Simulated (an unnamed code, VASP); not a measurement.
GaBSb2: VASP beside the unnamed code

The input INCAR:

```
SYSTEM = GaBSb2
PREC = Accurate
ENCUT = 520
EDIFF = 1E-6
ISMEAR = -1
SIGMA = 0.02
LREAL = .FALSE.
LASPH = .TRUE.
NELM = 80
ALGO = Normal
ISIF = 2
LWAVE = .FALSE.
LCHARG = .FALSE.
GGA = PE
NBANDS = 21
```

File KPOINTS:

```
Automatic mesh
0
G
  6 6 4
  0 0 0
```

Contents of POSCAR:

```
GaBSb2
1.0
    3.9942036122      0.0000000000      0.0000000000
    0.0000000000      3.9942036122      0.0000000000
    0.0000000000      0.0000000000      5.8003750337
B Sb Ga
1 2 1
Direct
    0.0000000000      0.0000000000      0.0000000000
    0.0000000000      0.5000000000      0.2172915758
    0.5000000000      0.0000000000      0.7827084242
    0.5000000000      0.5000000000      0.5000000000
```

Input for the unnamed code:

```yaml
crystal:
  lattice:
    - [3.9942036122, 0.0, 0.0]
    - [0.0, 3.9942036122, 0.0]
    - [0.0, 0.0, 5.8003750337]
  atoms:
    - { symbol: B, position: [0.0, 0.0, 0.0] }
    - { symbol: Sb, position: [0.0, 0.5, 0.2172915758] }
    - { symbol: Ga, position: [0.5, 0.5, 0.5] }
    - { symbol: Sb, position: [0.5, 0.0, 0.7827084242] }
kpoints:
  mp_grid: { grid: [6, 6, 4] }
  band_path:
    path:
      - [0.0, 0.0, 0.0]
      - [0.0, 0.5, 0.0]
      - [0.5, 0.5, 0.0]
      - [0.0, 0.0, 0.5]
      - [0.0, 0.5, 0.5]
      - [0.5, 0.5, 0.5]
    npoints: 1
hamiltonian:
  xc: pbe
scf:
  occupations: { method: fermi_dirac, width: 0.02 }
  n_extra_bands: 5
output:
  forces: true
  stress: true
  eigenvalues: true
```

Alike in both runs: task single point; functional PBE; k mesh 6 × 6 × 4; occupations fermi-dirac, width 0.02 eV; no spin polarisation.

```csv
,VASP,unnamed code
version,VASP 6.6.1,unnamed code
potentials or method,"VASP PAW PBE potentials, release 64 (B, Sb, Ga_d)","plane waves, PAW"
plane-wave cutoff (eV),520,420
valence electrons in the cell,26,46
```

|  | VASP | unnamed code | unnamed code less VASP |
| --- | --- | --- | --- |
| pressure (GPa) | 1.8 | 1.7 | -0.17 |
| rms of the force components (eV/Å) | 0.087 | 0.094 | +0.0067 |

With one functional, cell and mesh, what is left measures potentials, basis and numerics. VASP's potentials hold 26 valence electrons a cell and the unnamed code's 46, so a difference there can come from the potentials and not from the codes.

Spin-orbit coupling is off throughout.

How long it took:

- unnamed code: 4.6 s of wall time on 2 threads of an Arm Neoverse V2, started by `dft run input.yaml --threads 2 --pin off --max-ram 2764MiB --backend cpu --events-out ev --progress --plain --runs-dir out`.

Each run was timed once on a shared host, so it is rough. A time includes anything else that the run computed. The unnamed code was a development build. These times show the scale of the cost.
